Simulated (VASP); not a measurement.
# N (P6_3/mmc) in VASP: notebook, part 2 of 2

VASP 6.6.1. Earlier steps stand in the parts before.

## Step 3: Single point, LDA, collinear spin, ferromagnetic start (strain +0.015 along x and y, -0.030 along z)

Contents of INCAR:

```
  PREC = Accurate
  ENCUT = 520
  EDIFF = 1E-7
  ISMEAR = 0
  SIGMA = 0.05
  LREAL = False
  LASPH = True
  NELM = 150
  ALGO = Normal
  ISIF = 2
  LWAVE = False
  LCHARG = False
  ISPIN = 2
  MAGMOM = 3.18 3.18
  LORBIT = 11
  NBANDS = 16
```

Contents of KPOINTS:

```
regular mesh
0
Gamma
  12 12 6
```

Contents of POSCAR:

```
N
1.0
    3.6834366744      0.0000000000      0.0000000000
   -1.8417183372      3.1899497332      0.0000000000
    0.0000000000      0.0000000000      5.7133000000
N
2
Direct
    0.3333333333      0.6666666667      0.2500000000
    0.6666666667      0.3333333333      0.7500000000
```

Potentials or basis: VASP PAW LDA potentials, release 64 (N).

On the command line:

```bash
cat potpaw_LDA.64/N/POTCAR > POTCAR
mpirun -np 1 vasp_std > vasp.out
```

It took 2.7 min on 1 thread of AMD EPYC 7R43 (Zen 3), shared host; peak memory 0.19 GiB.

It converged, with:

| Quantity | Value |
| --- | --- |
| Free energy | -5.9004 eV |
| Pressure | -0.4 GPa |
| Band gap on the k mesh | 2.08 eV |
| Net moment | 6.00 μB per cell |
| Site moments | N +1.93 μB |
| Valence electrons inside the program's atomic spheres | N 3.24 |

Levels at points of the mesh, in eV from the valence-band top:
Spin up:
| k point | band 6 | band 7 | band 8 | band 9 | band 10 | band 11 |
| --- | --- | --- | --- | --- | --- | --- |
| (0.00, 0.00, 0.00) | -0.08 | -0.08 | 0.00 | 6.80 | 10.59 | 11.25 |
| (0.50, 0.00, 0.00) | -0.50 | -0.32 | -0.18 | 10.23 | 10.42 | 11.73 |
| (0.00, 0.00, 0.50) | -0.16 | -0.16 | -0.16 | 8.19 | 8.19 | 14.46 |
| (0.50, 0.00, 0.50) | -0.34 | -0.30 | -0.30 | 10.51 | 10.51 | 11.58 |
Spin down:
```tsv
k point	band 1	band 2	band 3	band 4	band 5	band 6
(0.00, 0.00, 0.00)	-8.10	-7.54	2.08	3.92	3.92	4.16
(0.50, 0.00, 0.00)	-7.63	-7.45	2.26	2.80	3.11	3.50
(0.00, 0.00, 0.50)	-7.83	-7.83	3.02	3.02	4.04	4.04
(0.50, 0.00, 0.50)	-7.54	-7.54	2.21	2.21	3.75	3.75
```

Caveat: the cell differs from its parent crystal (strain +0.015 along x and y, -0.030 along z); the nearest neighbours stand farther apart than a usual bond.

## Step 4: Single point, LDA, collinear spin, ferromagnetic start (strain +0.000 along x and y, +0.015 along z)

Contents of INCAR:

```
SYSTEM = N
  PREC = Accurate
  ENCUT = 520
  EDIFF = 1E-6
  ISMEAR = 0
  SIGMA = 0.05
  LREAL = .FALSE.
  LASPH = .TRUE.
  NELM = 150
  ALGO = Normal
  ISIF = 2
  LWAVE = .FALSE.
  LCHARG = .FALSE.
  ISPIN = 2
  MAGMOM = 3.18 3.18
  LORBIT = 11
  GGA = CA
  NBANDS = 16
```

Contents of KPOINTS:

```
Automatic mesh
0
G
  12 12 6
  0 0 0
```

Contents of POSCAR:

```
N
1.0
    3.6290016496      0.0000000000      0.0000000000
   -1.8145008248      3.1428076190      0.0000000000
    0.0000000000      0.0000000000      5.9783500000
N
2
Direct
    0.3333333333      0.6666666667      0.2500000000
    0.6666666667      0.3333333333      0.7500000000
```

On the command line:

```bash
cat potpaw_LDA.64/N/POTCAR > POTCAR
mpirun -np 1 vasp_std > vasp.out
```

Run time: 2.3 min. Hardware: 1 thread of AMD EPYC 7R43 (Zen 3), shared host; peak memory 0.19 GiB.

It converged, with:

```yaml
Free_energy: -5.8988 eV
Pressure: -0.4 GPa
Band_gap_on_the_k_mesh: 2.14 eV
Net_moment: 6.00 μB per cell
Site_moments: N +1.93 μB
Valence_electrons_inside_the_program's_atomic_spheres: N 3.24
```

Levels at points of the mesh, in eV from the valence-band top:
Spin up:
```csv
k point,band 5,band 6,band 7,band 8,band 9,band 10,band 11,band 12
"(0.00, 0.00, 0.00)",-0.12,-0.01,0.00,0.00,6.83,10.57,10.87,17.22
"(0.50, 0.00, 0.00)",-0.64,-0.38,-0.27,-0.13,10.39,10.50,11.56,12.62
"(0.00, 0.00, 0.50)",-0.06,-0.06,-0.06,-0.06,8.13,8.13,14.03,14.03
"(0.50, 0.00, 0.50)",-0.29,-0.29,-0.25,-0.25,10.56,10.56,11.60,11.60
```
Spin down:
```csv
k point,band 1,band 2,band 3,band 4,band 5
"(0.00, 0.00, 0.00)",-8.02,-7.55,2.14,4.07,4.07
"(0.50, 0.00, 0.00)",-7.53,-7.39,2.31,2.77,3.20
"(0.00, 0.00, 0.50)",-7.79,-7.79,3.04,3.04,4.16
"(0.50, 0.00, 0.50)",-7.46,-7.46,2.30,2.30,3.80
```

Caveat: the cell differs from its parent crystal (strain +0.000 along x and y, +0.015 along z); the nearest neighbours stand farther apart than a usual bond. A k mesh can miss the band edges.

## Step 5: Single point, LDA, collinear spin, ferromagnetic start (strain +0.015 along x and y, -0.015 along z)

Contents of INCAR:

```
  PREC = Accurate
  ENCUT = 520
  EDIFF = 1E-6
  ISMEAR = 0
  SIGMA = 0.05
  LREAL = False
  LASPH = True
  NELM = 150
  ALGO = Normal
  ISIF = 2
  LWAVE = False
  LCHARG = False
  ISPIN = 2
  MAGMOM = 3.18 3.18
  LORBIT = 11
  NBANDS = 16
```

Contents of KPOINTS:

```
Automatic mesh
0
Gamma
  12 12 6
```

Contents of POSCAR:

```
N
1.0
    3.6834366744      0.0000000000      0.0000000000
   -1.8417183372      3.1899497332      0.0000000000
    0.0000000000      0.0000000000      5.8016500000
N
2
Direct
    0.3333333333      0.6666666667      0.2500000000
    0.6666666667      0.3333333333      0.7500000000
```

On the command line:

```bash
cat potpaw_LDA.64/N/POTCAR > POTCAR
mpirun -np 1 vasp_std > vasp.out
```

It took 2.3 min on 1 thread of AMD EPYC 7R43 (Zen 3), shared host; peak memory 0.19 GiB.

It converged, with:

| Quantity | Value |
| --- | --- |
| Free energy | -5.8986 eV |
| Pressure | -0.4 GPa |
| Band gap on the k mesh | 2.13 eV |
| Net moment | 6.00 μB per cell |
| Site moments | N +1.93 μB |
| Valence electrons inside the program's atomic spheres | N 3.24 |

Levels at points of the mesh, in eV from the valence-band top:
Spin up:
```csv
k point,band 6,band 7,band 8,band 9,band 10,band 11
"(0.00, 0.00, 0.00)",-0.06,-0.06,0.00,6.80,10.56,11.11
"(0.50, 0.00, 0.00)",-0.46,-0.30,-0.16,10.24,10.41,11.67
"(0.00, 0.00, 0.50)",-0.13,-0.13,-0.13,8.15,8.15,14.31
"(0.50, 0.00, 0.50)",-0.31,-0.29,-0.29,10.50,10.50,11.54
```
Spin down:
```tsv
k point	band 1	band 2	band 3	band 4	band 5	band 6	band 7
(0.00, 0.00, 0.00)	-8.05	-7.53	2.13	3.97	3.97	4.18	4.18
(0.50, 0.00, 0.00)	-7.59	-7.43	2.31	2.82	3.15	3.55	3.77
(0.00, 0.00, 0.50)	-7.80	-7.80	3.04	3.04	4.07	4.07	4.07
(0.50, 0.00, 0.50)	-7.51	-7.51	2.27	2.27	3.78	3.78	3.81
```

Caveat: the cell differs from its parent crystal (strain +0.015 along x and y, -0.015 along z); the nearest neighbours stand farther apart than a usual bond. A k mesh can miss the band edges.

## Step 6: Single point, LDA, collinear spin, ferromagnetic start (strain +0.000 along x and y, +0.030 along z)

Contents of INCAR:

```
  ALGO = Normal
  EDIFF = 1E-7
  ENCUT = 520
  GGA = CA
  ISIF = 2
  ISMEAR = 0
  ISPIN = 2
  LASPH = True
  LCHARG = False
  LORBIT = 11
  LREAL = False
  LWAVE = False
  MAGMOM = 3.18 3.18
  NBANDS = 16
  NELM = 150
  PREC = Accurate
  SIGMA = 0.05
```

Contents of KPOINTS:

```
k-points
0
Gamma
  12 12 6
```

Contents of POSCAR:

```
N
1.0
    3.6290016496      0.0000000000      0.0000000000
   -1.8145008248      3.1428076190      0.0000000000
    0.0000000000      0.0000000000      6.0667000000
N
2
Direct
    0.3333333333      0.6666666667      0.2500000000
    0.6666666667      0.3333333333      0.7500000000
```

Potentials or basis: VASP PAW LDA potentials, release 64 (N).

On the command line:

```bash
cat potpaw_LDA.64/N/POTCAR > POTCAR
mpirun -np 1 vasp_std > vasp.out
```

Wall time 4.4 min (1 thread of AMD EPYC 7R43 (Zen 3), shared host); peak memory 0.19 GiB.

The run converged. Its results:

```yaml
Free_energy: -5.8967 eV
Pressure: -0.4 GPa
Band_gap_on_the_k_mesh: 2.17 eV
Net_moment: 6.00 μB per cell
Site_moments: N +1.92 μB
Valence_electrons_inside_the_program's_atomic_spheres: N 3.24
```

Levels at points of the mesh, in eV from the valence-band top:
Spin up:
```
           k point  band 4  band 5  band 6  band 7  band 8  band 9  band 10  band 11  band 12  band 13
(0.00, 0.00, 0.00)   -0.11   -0.11   -0.04    0.00    0.00    6.80    10.52    10.73    17.20    17.25
(0.50, 0.00, 0.00)   -0.91   -0.63   -0.36   -0.27   -0.13   10.38    10.47    11.49    12.62    13.31
(0.00, 0.00, 0.50)   -0.69   -0.05   -0.05   -0.05   -0.05    8.07     8.07    13.88    13.88    17.50
(0.50, 0.00, 0.50)   -1.17   -0.30   -0.30   -0.25   -0.25   10.53    10.53    11.55    11.55    14.56
```
Spin down:
| k point | band 1 | band 2 | band 3 | band 4 | band 5 | band 6 | band 7 |
| --- | --- | --- | --- | --- | --- | --- | --- |
| (0.00, 0.00, 0.00) | -8.00 | -7.56 | 2.17 | 4.09 | 4.09 | 4.19 | 4.25 |
| (0.50, 0.00, 0.00) | -7.52 | -7.39 | 2.33 | 2.76 | 3.22 | 3.68 | 3.79 |
| (0.00, 0.00, 0.50) | -7.79 | -7.79 | 3.04 | 3.04 | 4.17 | 4.17 | 4.17 |
| (0.50, 0.00, 0.50) | -7.46 | -7.46 | 2.33 | 2.33 | 3.78 | 3.78 | 3.86 |

Caveat: the cell differs from its parent crystal (strain +0.000 along x and y, +0.030 along z); the nearest neighbours stand farther apart than a usual bond. A k mesh can miss the band edges.

## Step 7: The runs side by side

```csv
cell,gap on the mesh (eV),pressure (GPa),moment (μB)
"a = 3.575, b = 3.575, c = 6.067 Å, angles 90.0, 90.0, 120.0°, 2 atoms",2.07,-0.4,6.00
"a = 3.683, b = 3.683, c = 5.713 Å, angles 90.0, 90.0, 120.0°, 2 atoms",2.08,-0.4,6.00
"a = 3.629, b = 3.629, c = 5.978 Å, angles 90.0, 90.0, 120.0°, 2 atoms",2.14,-0.4,6.00
"a = 3.683, b = 3.683, c = 5.802 Å, angles 90.0, 90.0, 120.0°, 2 atoms",2.13,-0.4,6.00
"a = 3.629, b = 3.629, c = 6.067 Å, angles 90.0, 90.0, 120.0°, 2 atoms",2.17,-0.4,6.00
```

Alike in all rows: task single point; level LDA; potentials or basis VASP PAW LDA potentials, release 64 (N); spin collinear, ferromagnetic start; k mesh 12 × 12 × 6; cutoff (eV) 520; smearing gaussian 0.05 eV.

Caveats: the nearest neighbours stand farther apart than a usual bond.

Total energies depend on the potentials used, so only differences within one code and one set of settings carry meaning.
